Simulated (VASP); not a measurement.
# TlCl (Pm-3m) in VASP: further runs

The runs below take TlCl through elastic constants, with PBEsol.

Everything below comes from runs of VASP 6.6.1. Logs are shortened: lines on timing, memory, paths and dates and some standing lists are left out, and cuts for length are marked.

## Step 1: The cell of the first run

The structure is cubic, space group Pm-3m (No. 221). Conventional cell: a = 3.643 Å, b = 3.643 Å, c = 3.643 Å, α = 90.00°, β = 90.00°, γ = 90.00°. Within 4.2 Å of Tl (site symmetry m-3m) lie 8 Cl at 3.16 Å and 6 Tl at 3.64 Å. Within 4.2 Å of Cl (site symmetry m-3m) lie 8 Tl at 3.16 Å and 6 Cl at 3.64 Å.

## Step 2: Elastic constants, PBEsol

File INCAR:

```
SYSTEM = TlCl
  PREC = Accurate
  ENCUT = 500
  EDIFF = 1E-8
  ISMEAR = 0
  SIGMA = 0.01
  LREAL = .FALSE.
  LASPH = .TRUE.
  NELM = 120
  ALGO = Normal
  ISIF = 3
  LWAVE = .FALSE.
  LCHARG = .FALSE.
  GGA = PS
  IBRION = 6
  NFREE = 2
  POTIM = 0.015
  NSW = 1
  GGA_COMPAT = .FALSE.
```

File KPOINTS:

```
regular mesh
0
G
  6 6 6
  0 0 0
```

File POSCAR:

```
TlCl
1.0
    3.6434626036      0.0000000000      0.0000000000
    0.0000000000      3.6434626036      0.0000000000
    0.0000000000      0.0000000000      3.6434626036
Tl Cl
1 1
Direct
    0.0000000000      0.0000000000      0.0000000000
    0.5000000000      0.5000000000      0.5000000000
```

Potentials or basis: VASP PAW PBE potentials, release 64 (Tl_d, Cl).

On the command line:

```console
$ cat potpaw_PBE.64/Tl_d/POTCAR potpaw_PBE.64/Cl/POTCAR > POTCAR
$ mpirun -np 1 vasp_std > vasp.out
```

OUTCAR:

```text
SYSTEM = TlCl
   PREC = Accurate
   ENCUT = 500
   EDIFF = 1E-8
   ISMEAR = 0
   LREAL = .FALSE.
   LASPH = .TRUE.
   NELM = 120
   ISIF = 3
   GGA = PS
   IBRION = 6
   NFREE = 2
   POTIM = 0.015
   NSW = 1

 ion  position               nearest neighbor table
   1  0.000  0.000  0.000-   2 3.16   2 3.16   2 3.16   2 3.16   2 3.16   2 3.16   2 3.16   2 3.16

   2  0.500  0.500  0.500-   1 3.16   1 3.16   1 3.16   1 3.16   1 3.16   1 3.16   1 3.16   1 3.16

  LATTYP: Found a simple cubic cell.
 ALAT       =     3.6434626036

  Lattice vectors:

 A1 = (   3.6434626036,   0.0000000000,   0.0000000000)
 A2 = (   0.0000000000,   3.6434626036,   0.0000000000)
 A3 = (   0.0000000000,   0.0000000000,   3.6434626036)

Analysis of symmetry for initial positions (statically):
=====================================================================
 Subroutine PRICEL returns:
 Original cell was already a primitive cell.

 Routine SETGRP: Setting up the symmetry group for a
 simple cubic supercell.

 Subroutine GETGRP returns: Found 48 space group operations
 (whereof 48 operations were pure point group operations)
 out of a pool of 48 trial point group operations.

The static configuration has the point symmetry O_h .

Analysis of symmetry for dynamics (positions and initial velocities):
=====================================================================
 Subroutine PRICEL returns:
 Original cell was already a primitive cell.

 Routine SETGRP: Setting up the symmetry group for a
 simple cubic supercell.

 Subroutine GETGRP returns: Found 48 space group operations
 (whereof 48 operations were pure point group operations)
 out of a pool of 48 trial point group operations.

The dynamic configuration has the point symmetry O_h .

 Subroutine INISYM returns: Found 48 space group operations
 (whereof 48 operations are pure point group operations),
 and found     1 'primitive' translations

----------------------------------------------------------------------------------------

                                     Primitive cell

  volume of cell :      48.3663

  direct lattice vectors                    reciprocal lattice vectors
     3.643462604  0.000000000  0.000000000     0.274464187  0.000000000  0.000000000
     0.000000000  3.643462604  0.000000000     0.000000000  0.274464187  0.000000000
     0.000000000  0.000000000  3.643462604     0.000000000  0.000000000  0.274464187

  length of vectors
     3.643462604  3.643462604  3.643462604     0.274464187  0.274464187  0.274464187

  position of ions in fractional coordinates (direct lattice)
     0.000000000  0.000000000  0.000000000
     0.500000000  0.500000000  0.500000000

  ion indices of the primitive-cell ions
   primitive index   ion index
                 1           1
                 2           2

----------------------------------------------------------------------------------------

 KPOINTS: regular mesh

Automatic generation of k-mesh.
 Grid dimensions read from file:
 generate k-points for:    6    6    6

 Generating k-lattice:

  Cartesian coordinates                     Fractional coordinates (reciprocal lattice)
     0.045744031  0.000000000  0.000000000     0.166666667  0.000000000  0.000000000
     0.000000000  0.045744031  0.000000000     0.000000000  0.166666667  0.000000000
     0.000000000  0.000000000  0.045744031     0.000000000  0.000000000  0.166666667

[... 108 lines left out ...]
  -------------------------------------------------------------------------------------
  Total        1.1844379      1.1844379      1.1844379     -0.0000000      0.0000000      0.0000000
  in kB       39.2355673     39.2355673     39.2355673     -0.0000000      0.0000000      0.0000000
  external PRESSURE =      39.2355673 kB  Pullay stress =       0.0000000 kB
[... 89 lines left out ...]
  FREE ENERGIE OF THE ION-ELECTRON SYSTEM (eV)
  ---------------------------------------------------
  free  energy   TOTEN  =        -6.3897826450 eV

  energy  without entropy=       -6.3897826450  energy(sigma->0) =       -6.38978264

[... ionic steps 4 to 14 ...]

--------------------------------------- Ionic step       15  -------------------------------------------

 number of electron      19.9999994 magnetization

------------------------ aborting loop because EDIFF is reached ----------------------------------------
[... 67 lines left out ...]
--------------------------------------- Ionic step       17  -------------------------------------------

 number of electron      19.9999993 magnetization

 Free energy of the ion-electron system (eV)
  ---------------------------------------------------
  ext. energy  EPLUGINS =         0.00000000
  ---------------------------------------------------
  free energy    TOTEN  =        -6.40977944 eV

  energy without entropy =       -6.40977944  energy(sigma->0) =       -6.40977944

 E-fermi :   4.5895     XC(G=0): -10.1323

 val. band max:        4.5217986658   @ k =   0.0000   0.5000   0.0000
 cond. band min:       6.0157392266   @ k =   0.5000   0.0000   0.0000
 fundamental gap:      1.4939405608
 Fermi energy:         4.5895080506

 k-point     1 :       0.0000    0.0000    0.0000
  band No.  band energies     occupation
      1     -10.3609      2.00000
      2      -5.8479      2.00000
      3      -5.8479      2.00000
      4      -5.4656      2.00000
      5      -5.4656      2.00000
      6      -5.4656      2.00000
      7      -0.5494      2.00000
      8       2.1644      2.00000
      9       2.1644      2.00000
     10       2.1649      2.00000
     11      11.7053      0.00000
     12      11.7098      0.00000
     13      12.8199      0.00000
     14      12.8199      0.00000
[... 377 lines left out ...]
      1     -10.1786      2.00000
      2      -5.8072      2.00000
      3      -5.7399      2.00000
      4      -5.5274      2.00000
      5      -5.5039      2.00000
      6      -5.4903      2.00000
      7      -1.1549      2.00000
      8       1.6522      2.00000
      9       2.4259      2.00000
     10       3.3524      2.00000
     11       9.6749      0.00000
     12      10.6660      0.00000
     13      12.1040      0.00000
     14      12.7568      0.00000

 [... further k-points ...]

------------------------ aborting loop because EDIFF is reached ----------------------------------------

  FORCE on cell =-STRESS in cart. coord.  units (eV):
  Direction    XX          YY          ZZ          XY          YZ          ZX
  --------------------------------------------------------------------------------------
  -------------------------------------------------------------------------------------
  Total        1.1851495      1.1852373      1.1852373      0.0000000      0.0000000     -0.0000000
  in kB       39.2591401     39.2620466     39.2620466      0.0000000      0.0000000     -0.0000000
  external PRESSURE =      39.2610778 kB  Pullay stress =       0.0000000 kB
[... 17 lines left out ...]
  FREE ENERGIE OF THE ION-ELECTRON SYSTEM (eV)
  ---------------------------------------------------
  free  energy   TOTEN  =        -6.4097794447 eV

  energy  without entropy=       -6.4097794447  energy(sigma->0) =       -6.40977944

 INTERNAL STRAIN TENSORS FROM STRAINED CELLS
 ============================================

 INTERNAL STRAIN TENSOR FOR ION    1 for displacements in x,y,z  (eV/Angst):
          X           Y           Z          XY          YZ          ZX
  --------------------------------------------------------------------------------
  x     0.00000     0.00000     0.00000     0.00000     0.00000    -0.00000
  y     0.00000     0.00000     0.00000     0.00000     0.00000     0.00000
  z     0.00000     0.00000     0.00000     0.00000     0.00000     0.00000

 INTERNAL STRAIN TENSORS FROM DISPLACED ATOMS
 ============================================

 INTERNAL STRAIN TENSOR FOR ION    1 for displacements in x,y,z  (eV/Angst):
          X           Y           Z          XY          YZ          ZX
  --------------------------------------------------------------------------------
  x     0.00000     0.00000     0.00000     0.00000     0.00000     0.00000
  y     0.00000     0.00000     0.00000     0.00000     0.00000     0.00000
  z     0.00000     0.00000     0.00000     0.00000     0.00000     0.00000

 INTERNAL STRAIN TENSOR FOR ION    2 for displacements in x,y,z  (eV/Angst):
          X           Y           Z          XY          YZ          ZX
  --------------------------------------------------------------------------------
  x     0.00000     0.00000     0.00000     0.00000     0.00000     0.00000
  y     0.00000     0.00000     0.00000     0.00000     0.00000     0.00000
  z     0.00000     0.00000     0.00000     0.00000     0.00000     0.00000

 Eigenvectors and eigenvalues of the dynamical matrix
 ----------------------------------------------------

   1 f  =    2.705535 THz    16.999380 2PiTHz   90.246943 cm-1    11.189190 meV
             X         Y         Z           dx          dy          dz
      0.000000  0.000000  0.000000    -0.000000   -0.000000   -0.384522
      1.821731  1.821731  1.821731     0.000000    0.000000    0.923116
[... 21 lines left out ...]
   6 f/i=    0.000128 THz     0.000807 2PiTHz    0.004283 cm-1     0.000531 meV
             X         Y         Z           dx          dy          dz
      0.000000  0.000000  0.000000     0.462386   -0.798963    0.000000
      1.821731  1.821731  1.821731     0.192606   -0.332807    0.000000

--------------------------------------------------------------------------------------------------------

 ELASTIC MODULI CONTR FROM IONIC RELAXATION (kBar)
 Direction    XX          YY          ZZ          XY          YZ          ZX
 --------------------------------------------------------------------------------
 XX           0.0000      0.0000      0.0000      0.0000      0.0000      0.0000
 YY           0.0000      0.0000      0.0000      0.0000      0.0000      0.0000
 ZZ           0.0000      0.0000      0.0000      0.0000      0.0000      0.0000
 XY           0.0000      0.0000      0.0000      0.0000      0.0000      0.0000
 YZ           0.0000      0.0000      0.0000      0.0000      0.0000      0.0000
 ZX           0.0000      0.0000      0.0000      0.0000      0.0000      0.0000
 --------------------------------------------------------------------------------

 TOTAL ELASTIC MODULI (kBar)
 Direction    XX          YY          ZZ          XY          YZ          ZX
 --------------------------------------------------------------------------------
 XX         632.0356    366.1883    366.1883     -0.0000     -0.0000      0.0000
 YY         366.1883    632.0356    366.1883     -0.0000     -0.0000      0.0000
 ZZ         366.1883    366.1883    632.0356      0.0000      0.0000      0.0000
 XY          -0.0000     -0.0000      0.0000    213.9355      0.0000      0.0000
 YZ          -0.0000     -0.0000      0.0000      0.0000    213.9355      0.0000
 ZX           0.0000      0.0000      0.0000      0.0000      0.0000    213.9355
 --------------------------------------------------------------------------------
```

Wall time 2.5 min (1 thread of Intel Xeon 6975P-C (Granite Rapids), shared host); peak memory 0.23 GiB.

Results:

- Elastic constants C11, C12, C44: 67, 41, 21 GPa
- Voigt bulk modulus: 49 GPa
- Highest phonon frequency at Γ, LO-TO splitting left out: 90 cm⁻¹

Phonon frequencies in cm⁻¹ (negative: imaginary):
```
              q point     frequencies
(0.000, 0.000, 0.000)  0 0 0 90 90 90
```

Elastic tensor in Voigt notation (GPa, in the Cartesian axes of the cell as first typed):
```
67 41 41  0  0  0
41 67 41  0  0  0
41 41 67  0  0  0
 0  0  0 21  0  0
 0  0  0  0 21  0
 0  0  0  0  0 21
```

Clamped-ion elastic tensor (GPa):
```
67 41 41  0  0  0
41 67 41  0  0  0
41 41 67  0  0  0
 0  0  0 21  0  0
 0  0  0  0 21  0
 0  0  0  0  0 21
```

On the elastic constants: the cell is under a pressure of 3.9 GPa, the mean of the first three numbers on the first "in kB" line of OUTCAR. VASP's IBRION = 6 tables leave the pressure out of the nine constants of the upper-left block (C11, C12, …, C33). This is a convention, and it matters only for a stressed cell: the moduli and the test of stability need the slopes of stress against strain, which include it. So 3.9 GPa was added to those nine, and the others, such as C44, are unchanged. That makes C11 67 GPa in place of 63, and the Voigt bulk modulus 49 GPa in place of 45. The table in the OUTCAR excerpt is as VASP printed it.

Caveat: the cell is under stress, which shifts elastic constants; the PAW data sets were made with another functional, which shifts forces and pressure a little; spin-orbit coupling is left out, which moves the levels of the heavy elements.

## Step 3: Elastic constants, PBEsol

This run uses another cell than the first one, of 25.26 Å³/atom.

File INCAR:

```
PREC = Accurate
ENCUT = 500
EDIFF = 1E-8
ISMEAR = 0
SIGMA = 0.01
LREAL = F
LASPH = T
NELM = 120
ALGO = Normal
ISIF = 3
LWAVE = F
LCHARG = F
GGA = PS
IBRION = 6
NFREE = 2
POTIM = 0.015
NSW = 1
GGA_COMPAT = F
```

File KPOINTS:

```
Automatic mesh
0
Gamma
  6 6 6
```

File POSCAR:

```
TlCl
1.0
    3.6967809909      0.0000000000      0.0000000000
    0.0000000000      3.6967809909      0.0000000000
    0.0000000000      0.0000000000      3.6967809909
Tl Cl
1 1
Direct
    0.0000000000      0.0000000000      0.0000000000
    0.5000000000      0.5000000000      0.5000000000
```

Potentials or basis: VASP PAW PBE potentials, release 64 (Tl_d, Cl).

On the command line:

```console
$ cat potpaw_PBE.64/Tl_d/POTCAR potpaw_PBE.64/Cl/POTCAR > POTCAR
$ mpirun -np 1 vasp_std > vasp.out
```

Run time: 2.6 min. Hardware: 1 thread of Intel Xeon 6975P-C (Granite Rapids), shared host; peak memory 0.24 GiB.

The run converged. Its results:

- Elastic constants C11, C12, C44: 58, 31, 16 GPa
- Voigt bulk modulus: 40 GPa
- Highest phonon frequency at Γ, LO-TO splitting left out: 75 cm⁻¹

Phonon frequencies in cm⁻¹ (negative: imaginary):
```
              q point     frequencies
(0.000, 0.000, 0.000)  0 0 0 75 75 75
```

Elastic tensor in Voigt notation (GPa, in the Cartesian axes of the cell as first typed):
```
58 31 31  0  0  0
31 58 31  0  0  0
31 31 58  0  0  0
 0  0  0 16  0  0
 0  0  0  0 16  0
 0  0  0  0  0 16
```

Clamped-ion elastic tensor (GPa):
```
58 31 31  0  0  0
31 58 31  0  0  0
31 31 58  0  0  0
 0  0  0 16  0  0
 0  0  0  0 16  0
 0  0  0  0  0 16
```

On the elastic constants: here the cell is under a pressure of 2.0 GPa, so 2.0 GPa was added to the nine constants of the upper-left block (C11, C12, …, C33). That makes C11 58 GPa in place of 56, and the Voigt bulk modulus 40 GPa in place of 38.

Caveat: the cell is under stress, which shifts elastic constants; the PAW data sets were made with another functional, which shifts forces and pressure a little; spin-orbit coupling is left out, which moves the levels of the heavy elements.
